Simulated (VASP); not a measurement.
# Ga2B3 (R-3m) in VASP: notebook

Ga2B3 is run at these levels: PBE; tasks: single point, relaxation of cell and atoms.

All numbers are computed with VASP 6.6.1; they aren't measurements. Logs are shortened: lines on timing, memory, paths and dates and some standing lists are left out, and cuts for length are marked.

## 1. The cell of the first run

The structure is trigonal, space group R-3m (No. 166). Conventional cell: a = 3.053 Å, b = 3.053 Å, c = 19.725 Å, α = 90.00°, β = 90.00°, γ = 120.00°. Within 3.1 Å of Ga (site symmetry 3m) lie 9 B at 2.28 to 2.58 Å and 6 Ga at 3.05 Å. B (site symmetry -3m) has 6 Ga at 2.28 Å and 6 B at 3.05 Å within 3.1 Å. B (site symmetry 3m) has 3 B at 1.77 Å within 2.3 Å.

## 2. Single point, PBE

File INCAR:

```
SYSTEM = Ga2B3
PREC = Accurate ; ENCUT = 500
EDIFF = 1E-6 ; ISMEAR = 0
SIGMA = 0.1 ; LREAL = .False.
LASPH = .True. ; NELM = 120
ALGO = Normal ; ISIF = 2
LWAVE = .False. ; LCHARG = .True.
GGA = PE ; LELF = .True.
LVHAR = .True. ; NBANDS = 26
GGA_COMPAT = .False.
```

File KPOINTS:

```
regular mesh
0
Gamma
  6 6 6
  0 0 0
```

File POSCAR:

```
Ga2B3
1.0
    1.5262744171      0.8811949456      6.5749478822
   -1.5262744171      0.8811949456      6.5749478822
    0.0000000000     -1.7623898912      6.5749478822
Ga B
2 3
Direct
    0.4068556474      0.4068556474      0.4068556474
    0.5931443526      0.5931443526      0.5931443526
    0.0000000000      0.0000000000      0.0000000000
    0.1693220958      0.1693220958      0.1693220958
    0.8306779042      0.8306779042      0.8306779042
```

Potentials or basis: VASP PAW PBE potentials, release 64 (Ga_d, B).

Started as:

```bash
> cat potpaw_PBE.64/Ga_d/POTCAR potpaw_PBE.64/B/POTCAR > POTCAR
> mpirun -np 1 vasp_std > vasp.out
```

OUTCAR:

```text
SYSTEM = Ga2B3
   PREC = Accurate
   ENCUT = 500
   EDIFF = 1E-6
   ISMEAR = 0
   LREAL = .False.
   LASPH = .True.
   NELM = 120
   ISIF = 2
   GGA = PE

 ion  position               nearest neighbor table
   1  0.407  0.407  0.407-   3 2.28   3 2.28   3 2.28   5 2.51   5 2.51   5 2.51
   2  0.593  0.593  0.593-   3 2.28   3 2.28   3 2.28   4 2.51   4 2.51   4 2.51
   3  0.000  0.000  0.000-   2 2.28   2 2.28   1 2.28   1 2.28   2 2.28   1 2.28
   4  0.169  0.169  0.169-   5 1.77   5 1.77   5 1.77   2 2.51   2 2.51   2 2.51
   5  0.831  0.831  0.831-   4 1.77   4 1.77   4 1.77   1 2.51   1 2.51   1 2.51

  LATTYP: Found a trigonal (rhomboedric) cell.
 ALAT       =     6.8070520625
 COS(alpha) =     0.8994511516

  Lattice vectors:

 A1 = (   1.5262744171,   0.8811949456,   6.5749478822)
 A2 = (  -1.5262744171,   0.8811949456,   6.5749478822)
 A3 = (   0.0000000000,  -1.7623898912,   6.5749478822)

Analysis of symmetry for initial positions (statically):
=====================================================================
 Subroutine PRICEL returns:
 Original cell was already a primitive cell.

 Routine SETGRP: Setting up the symmetry group for a
 trigonal (rhombohedral) supercell.

 Subroutine GETGRP returns: Found 12 space group operations
 (whereof 12 operations were pure point group operations)
 out of a pool of 12 trial point group operations.

The static configuration has the point symmetry D_3d.

Analysis of symmetry for dynamics (positions and initial velocities):
=====================================================================
 Subroutine PRICEL returns:
 Original cell was already a primitive cell.

 Routine SETGRP: Setting up the symmetry group for a
 trigonal (rhombohedral) supercell.

 Subroutine GETGRP returns: Found 12 space group operations
 (whereof 12 operations were pure point group operations)
 out of a pool of 12 trial point group operations.

The dynamic configuration has the point symmetry D_3d.

 Subroutine INISYM returns: Found 12 space group operations
 (whereof 12 operations are pure point group operations),
 and found     1 'primitive' translations

----------------------------------------------------------------------------------------

                                     Primitive cell

  volume of cell :      53.0577

  direct lattice vectors                    reciprocal lattice vectors
     1.526274417  0.881194946  6.574947882     0.327595087  0.189137111  0.050697487
    -1.526274417  0.881194946  6.574947882    -0.327595087  0.189137111  0.050697487
     0.000000000 -1.762389891  6.574947882     0.000000000 -0.378274223  0.050697487

  length of vectors
     6.807052063  6.807052063  6.807052063     0.381656420  0.381656420  0.381656420

  position of ions in fractional coordinates (direct lattice)
     0.406855647  0.406855647  0.406855647
     0.593144353  0.593144353  0.593144353
     0.000000000  0.000000000  0.000000000
     0.169322096  0.169322096  0.169322096
     0.830677904  0.830677904  0.830677904

  ion indices of the primitive-cell ions
   primitive index   ion index
                 1           1
                 2           2
                 3           3
                 4           4
                 5           5

----------------------------------------------------------------------------------------

 KPOINTS: regular mesh

Automatic generation of k-mesh.
 Grid dimensions read from file:
 generate k-points for:    6    6    6

 Generating k-lattice:

  Cartesian coordinates                     Fractional coordinates (reciprocal lattice)
     0.054599181  0.031522852  0.008449581     0.166666667 -0.000000000  0.000000000
    -0.054599181  0.031522852  0.008449581    -0.000000000  0.166666667  0.000000000
     0.000000000 -0.063045704  0.008449581     0.000000000  0.000000000  0.166666667

  Length of vectors
     0.063609403  0.063609403  0.063609403

  Shift w.r.t. Gamma in fractional coordinates (k-lattice)
     0.000000000  0.000000000  0.000000000

 Subroutine IBZKPT returns following result:
 ===========================================

 Found     32 irreducible k-points:

 Following reciprocal coordinates:
            Coordinates               Weight
  0.000000  0.000000  0.000000      1.000000
  0.166667 -0.000000 -0.000000      6.000000
  0.333333 -0.000000 -0.000000      6.000000
  0.500000  0.000000 -0.000000      3.000000
  0.166667  0.166667 -0.000000      6.000000
  0.333333  0.166667 -0.000000     12.000000
[... 16 lines left out ...]
  0.500000  0.500000  0.166667      6.000000
 -0.333333  0.500000  0.166667     12.000000
 [... further k-points ...]
   k-points           NKPTS =     32   k-points in BZ     NKDIM =     32   number of bands    NBANDS=     26
   number of dos      NEDOS =    301   number of ions     NIONS =      5
   total plane-waves  NPLWV = 125000
   dimension x,y,z NGX =    50 NGY =   50 NGZ =   50
   dimension x,y,z NGXF=   100 NGYF=  100 NGZF=  100
   ions per type =               2   3
   NGX,Y,Z   is equivalent  to a cutoff of  12.21, 12.21, 12.21 a.u.
   NGXF,Y,Z  is equivalent  to a cutoff of  24.42, 24.42, 24.42 a.u.
 SYSTEM =  Ga2B3
   PREC   = accura    normal or accurate (medium, high low for compatibility)
   ISTART =      0    job   : 0-new  1-cont  2-samecut
   ICHARG =      2    charge: 1-file 2-atom 10-const
   ISPIN  =      1    spin polarized calculation?
   LNONCOLLINEAR =      F non collinear calculations
   LSORBIT =      F    spin-orbit coupling
   LASPH  =      T    aspherical Exc in radial PAW
   ENCUT  =  500.0 eV  36.75 Ry    6.06 a.u.  12.41 12.41 12.41*2*pi/ulx,y,z
   NELM   =    120;   NELMIN=  2; NELMDL= -5     # of ELM steps
   EDIFF  = 0.1E-05   stopping-criterion for ELM
   LREAL  =      F    real-space projection
[... 7 lines left out ...]
   TEBEG  =    0.0;   TEEND  =   0.0 temperature during run
   PSTRESS=    0.0 pullay stress
   NELECT =      35.0000    total number of electrons
   NUPDOWN=      -1.0000    fix difference up-down
   EMIN   =  10.00;   EMAX   =-10.00  energy-range for DOS
   EFERMI =   0.00;   METHOD = LEGACY
   ISMEAR =     0;   SIGMA  =   0.10  broadening in eV -4-tet -1-fermi 0-gaus
   EFERMI_NEDOS =   21; number of points for ismear=-14 and -15
   IALGO  =     38    algorithm
   IMIX   =      4    mixing-type and parameters
     AMIX     =   0.40;   BMIX     =  1.00
     AMIX_MAG =   1.60;   BMIX_MAG =  1.00
  volume/ion in A,a.u.               =      10.61        71.61
  Fermi-wavevector in a.u.,A,eV,Ry     =   1.425109  2.693066 27.632562  2.030936
  Thomas-Fermi vector in A             =   2.545528
   LORBIT       =      0    0 simple, 1 ext, 2 COOP (PROOUT), +10 PAW based schemes
   GGA     = PE    functional components
   LHFCALC =     F    Hartree Fock is set to
   AEXX    =    0.0000 exact exchange contribution
   IVDW    =     0    specifies the selected vdW correction
   LEPSILON=     F    determine dielectric tensor
   LRPA    =     F    only Hartree local field effects (RPA)
 non-spin polarized calculation
 Gauss-broadening in eV      SIGMA  =   0.10
  energy-cutoff  :      500.00
  volume of cell :       53.06
 maximum number of plane-waves:      1377
 NGX is ok and might be reduce to    50

 number of electron      34.9999989 magnetization

 Free energy of the ion-electron system (eV)
  ---------------------------------------------------
  ext. energy  EPLUGINS =         0.00000000
  ---------------------------------------------------
  free energy    TOTEN  =       -23.09107790 eV

  energy without entropy =      -23.07845835  energy(sigma->0) =      -23.08476813

 E-fermi :   6.8589     XC(G=0): -11.9865

 val. band max:        6.8539433750   @ k =   0.5000   0.1667  -0.0000
 cond. band min:       6.9652413530   @ k =   0.5000   0.3333   0.1667
 fundamental gap:      0.1112979780
 Fermi energy:         6.8589352582

 k-point     1 :       0.0000    0.0000    0.0000
  band No.  band energies     occupation
      1      -8.0861      2.00000
      2      -8.0511      2.00000
      3      -8.0511      2.00000
      4      -8.0495      2.00000
      5      -8.0341      2.00000
      6      -8.0341      2.00000
[... 18 lines left out ...]
     25      15.6507      0.00000
     26      16.3768      0.00000

 k-point     2 :       0.1667   -0.0000   -0.0000
  band No.  band energies     occupation
      1      -8.0911      2.00000
      2      -8.0675      2.00000
      3      -8.0451      2.00000
      4      -8.0217      2.00000
      5      -8.0099      2.00000
      6      -7.9877      2.00000
[... 18 lines left out ...]
     25      16.2452      0.00000
     26      16.9059      0.00000

 k-point     3 :       0.3333   -0.0000   -0.0000
  band No.  band energies     occupation
      1      -8.1885      2.00000
      2      -8.1236      2.00000
      3      -8.0998      2.00000
      4      -8.0468      2.00000
      5      -7.9843      2.00000
      6      -7.9774      2.00000
[... 18 lines left out ...]
     25      15.5495      0.00000
     26      16.3768      0.00000

 k-point     4 :       0.5000    0.0000   -0.0000
  band No.  band energies     occupation
      1      -8.2404      2.00000
      2      -8.1562      2.00000
      3      -8.1319      2.00000
      4      -8.0795      2.00000
      5      -7.9928      2.00000
      6      -7.9510      2.00000
[... 18 lines left out ...]
     25      14.9904      0.00000
     26      15.7206      0.00000

 k-point     5 :       0.1667    0.1667   -0.0000
  band No.  band energies     occupation
      1      -8.0919      2.00000
      2      -8.0635      2.00000
      3      -8.0475      2.00000
      4      -8.0107      2.00000
      5      -8.0093      2.00000
      6      -7.9884      2.00000
[... 18 lines left out ...]
     25      15.5387      0.00000
     26      16.2537      0.00000

 k-point     6 :       0.3333    0.1667   -0.0000
  band No.  band energies     occupation
      1      -8.1344      2.00000
      2      -8.0785      2.00000
      3      -8.0509      2.00000
      4      -8.0409      2.00000
      5      -8.0052      2.00000
      6      -8.0009      2.00000
[... 427 lines left out ...]
 k-point    21 :      -0.3333    0.3333    0.1667
  band No.  band energies     occupation
      1      -8.1859      2.00000
      2      -8.1180      2.00000
      3      -8.0816      2.00000
      4      -8.0604      2.00000
      5      -8.0254      2.00000
      6      -7.9731      2.00000
[... 18 lines left out ...]
     25      15.3695      0.00000
     26      16.8061      0.00000

 k-point    22 :      -0.1667    0.3333    0.1667
  band No.  band energies     occupation
      1      -8.1859      2.00000
      2      -8.1112      2.00000
      3      -8.0768      2.00000
      4      -8.0613      2.00000
      5      -8.0308      2.00000
      6      -7.9732      2.00000
[... 18 lines left out ...]
     25      15.8655      0.00000
     26      17.4465      0.00000

 k-point    23 :       0.5000    0.5000    0.1667
  band No.  band energies     occupation
      1      -8.1699      2.00000
      2      -8.1334      2.00000
      3      -8.0978      2.00000
      4      -8.0693      2.00000
      5      -7.9974      2.00000
      6      -7.9414      2.00000
[... 18 lines left out ...]
     25      14.3814      0.00000
     26      16.5237      0.00000

 k-point    24 :      -0.3333    0.5000    0.1667
  band No.  band energies     occupation
      1      -8.1693      2.00000
      2      -8.1317      2.00000
      3      -8.0784      2.00000
      4      -8.0669      2.00000
      5      -8.0354      2.00000
      6      -7.9652      2.00000
[... 18 lines left out ...]
     25      15.5256      0.00000
     26      16.6993      0.00000

 [... further k-points ...]
[... 5 lines left out ...]
  --------------------------------------------------------------------------------------
  -------------------------------------------------------------------------------------
  Total        0.0608006      0.0608006      0.0494820     -0.0000000      0.0000000      0.0000000
  in kB        1.8359909      1.8359909      1.4942023     -0.0000000      0.0000000      0.0000000
  external PRESSURE =       1.7220614 kB  Pullay stress =       0.0000000 kB

 VOLUME and BASIS-vectors are now :
 -----------------------------------------------------------------------------
  energy-cutoff  :      500.00
  volume of cell :       53.06
      direct lattice vectors                 reciprocal lattice vectors
     1.526274417  0.881194946  6.574947882     0.327595087  0.189137111  0.050697487
    -1.526274417  0.881194946  6.574947882    -0.327595087  0.189137111  0.050697487
     0.000000000 -1.762389891  6.574947882     0.000000000 -0.378274223  0.050697487

 POSITION                                       TOTAL-FORCE (eV/Angst)
 -----------------------------------------------------------------------------------
      0.00000      0.00000      8.02516         0.000000      0.000000     -0.012178
      0.00000      0.00000     11.69968         0.000000      0.000000      0.012178
      0.00000      0.00000      0.00000         0.000000      0.000000     -0.000000
      0.00000      0.00000      3.33985         0.000000     -0.000000      0.003211
      0.00000      0.00000     16.38499         0.000000      0.000000     -0.003211
 -----------------------------------------------------------------------------------
    total drift:                               -0.000000     -0.000000      0.000000

  FREE ENERGIE OF THE ION-ELECTRON SYSTEM (eV)
  ---------------------------------------------------
  free  energy   TOTEN  =       -23.0910778992 eV

  energy  without entropy=      -23.0784583509  energy(sigma->0) =      -23.08476813
```

It took 7.6 min on 1 thread of Intel Xeon 8259CL, shared host; peak memory 0.35 GiB.

What came out:

```yaml
Free_energy: -23.0911 eV
Pressure: 0.2 GPa
Largest_force: 0.012 eV/Å
Band_gap_on_the_k_mesh: zero (an odd number of electrons rules out a gap without spin polarisation)
```

Forces in eV/Å, atoms in the order of the input:
```
Ga   0.000  0.000 -0.012
Ga   0.000  0.000  0.012
B    0.000  0.000  0.000
B    0.000  0.000  0.003
B    0.000  0.000 -0.003
```

Levels at points of the mesh, in eV from the Fermi level:
| k point | band 14 | band 15 | band 16 | band 17 | band 18 | band 19 | band 20 | band 21 |
| --- | --- | --- | --- | --- | --- | --- | --- | --- |
| (0.00, 0.00, 0.00) | -2.55 | 0.16 | 0.16 | 1.09 | 3.20 | 3.20 | 5.91 | 5.91 |
| (0.50, 0.00, 0.00) | -6.23 | -4.61 | -3.36 | -2.59 | 0.70 | 0.77 | 2.80 | 3.34 |
| (0.50, 0.50, 0.00) | -6.75 | -2.81 | -2.77 | -2.67 | -0.50 | 0.64 | 1.06 | 4.22 |
| (0.50, 0.50, 0.50) | -6.27 | 0.16 | 0.16 | 3.28 | 3.28 | 4.96 | 5.54 | 5.54 |

Caveat: the k points lie up to 0.40 Å⁻¹ apart, too coarse for converged energies and pressures of a metal; an odd number of electrons without spin polarisation forces a metal; a magnetic or distorted state may lie lower.

## 3. Single point, PBE

This run uses another cell than the first one, of 11.07 Å³/atom.

File INCAR:

```
  PREC = Accurate
  ENCUT = 500
  EDIFF = 1E-6
  ISMEAR = 0
  SIGMA = 0.1
  LREAL = F
  LASPH = T
  NELM = 120
  ALGO = Normal
  ISIF = 2
  LWAVE = F
  LCHARG = T
  GGA = PE
  LELF = T
  LVHAR = T
  NBANDS = 26
  GGA_COMPAT = F
```

File KPOINTS:

```
Automatic mesh
0
Gamma
  6 6 6
```

File POSCAR:

```
Ga2B3
1.0
    1.5105687757      0.8721272892      7.0022525196
   -1.5105687757      0.8721272892      7.0022525196
    0.0000000000     -1.7442545785      7.0022525196
Ga B
2 3
Direct
    0.4000000000      0.4000000000      0.4000000000
    0.6000000000      0.6000000000      0.6000000000
    0.0000000000      0.0000000000      0.0000000000
    0.2095000000      0.2095000000      0.2095000000
    0.7905000000      0.7905000000      0.7905000000
```

Potentials or basis: VASP PAW PBE potentials, release 64 (Ga_d, B).

Started as:

```bash
> cat potpaw_PBE.64/Ga_d/POTCAR potpaw_PBE.64/B/POTCAR > POTCAR
> mpirun -np 1 vasp_std > vasp.out
```

Run time: 8.2 min. Hardware: 1 thread of Intel Xeon 8259CL, shared host; peak memory 0.37 GiB.

It converged, with:

- Free energy: -18.8505 eV
- Pressure: 9.7 GPa
- Largest force: 3.263 eV/Å
- Band gap on the k mesh: zero (an odd number of electrons rules out a gap without spin polarisation)

Forces in eV/Å, atoms in the order of the input:
```
Ga   0.000  0.000 -0.527
Ga   0.000  0.000  0.527
B    0.000  0.000  0.000
B    0.000  0.000 -3.263
B    0.000  0.000  3.263
```

Stress tensor (GPa, compression positive):
```
12.48  0.00  0.00
 0.00 12.48  0.00
 0.00  0.00  4.27
```

Levels at points of the mesh, in eV from the Fermi level:
| k point | band 13 | band 14 | band 15 | band 16 | band 17 | band 18 | band 19 | band 20 | band 21 | band 22 |
| --- | --- | --- | --- | --- | --- | --- | --- | --- | --- | --- |
| (0.00, 0.00, 0.00) | -9.64 | -2.53 | -2.38 | 3.14 | 3.14 | 3.15 | 3.15 | 4.16 | 4.16 | 6.36 |
| (0.50, 0.00, 0.00) | -6.36 | -6.22 | -4.56 | -4.18 | -0.07 | 0.45 | 0.48 | 0.75 | 2.94 | 3.80 |
| (0.50, 0.50, 0.00) | -7.13 | -6.69 | -3.34 | -3.03 | -2.01 | -0.58 | 0.79 | 2.08 | 2.32 | 2.95 |
| (0.50, 0.50, 0.50) | -7.36 | -6.28 | 0.78 | 3.09 | 3.09 | 3.29 | 3.29 | 3.99 | 3.99 | 5.28 |

Caveat: the k points lie up to 0.40 Å⁻¹ apart, too coarse for converged energies and pressures of a metal; an odd number of electrons without spin polarisation forces a metal; a magnetic or distorted state may lie lower.

(Part 1 of 2 ends here.)

The gap in the log of VASP goes by the Fermi energy; the results here count the filled bands.